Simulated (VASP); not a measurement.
Runs of VASP 6.6.1 on InSb. Symmetry: Pmmn, No. 59, orthorhombic system. The conventional cell has a = 5.920 Å, b = 5.938 Å, c = 3.222 Å, α = 90.00°, β = 90.00°, γ = 90.00°. In (site symmetry mm2) has 8 Sb at 3.09 to 3.79 Å and 6 In at 3.22 to 4.19 Å within 4.2 Å. Sb (site symmetry mm2) has 8 In at 3.09 to 3.79 Å and 2 Sb at 3.22 Å within 4.1 Å. 

```tsv
k mesh	cutoff (eV)	smearing	gap on the mesh (eV)	pressure (GPa)	largest force (eV/Å)
4 × 4 × 7	500	gaussian 0.4 eV	none	0.1	0.02
4 × 4 × 7	500	gaussian 0.1 eV	none	0.1	0.01
8 × 8 × 14	520	fermi-dirac 0.3 eV	none	(a)	0.04
4 × 4 × 7	500	gaussian 0.2 eV	none	0.1	0.01
8 × 8 × 14	520	fermi-dirac 0.1 eV	none	0.0	0.06
4 × 4 × 7	500	gaussian 0.05 eV	none	0.1	0.01
```

Alike in all rows: task single point; level PBE; potentials or basis VASP PAW PBE potentials, release 64 (In_d, Sb); no spin polarisation; cell as given.

Question: Estimate the missing entries.

Answer: (a) 0.5.

Caveats: spin-orbit coupling is left out, which moves the levels of the heavy elements; so wide a smearing shifts energies and pressures (at least some runs).

A k mesh can miss the band edges, and the runs leave out spin-orbit coupling on In, Sb.

A gap of «none» marks levels without a gap at the run's occupations.

Time and hardware: 6 timed runs behind this (PBE single point; inputs of 4 atoms) needed 1.8 to 3.2 min of wall time each (median 2.3 min), on one MPI rank of Intel Xeon 6975P-C (Granite Rapids) or Intel Xeon 8259CL. Launch command: `mpirun -np 1 vasp_std > vasp.out`. The hosts were shared, so the times are rough.
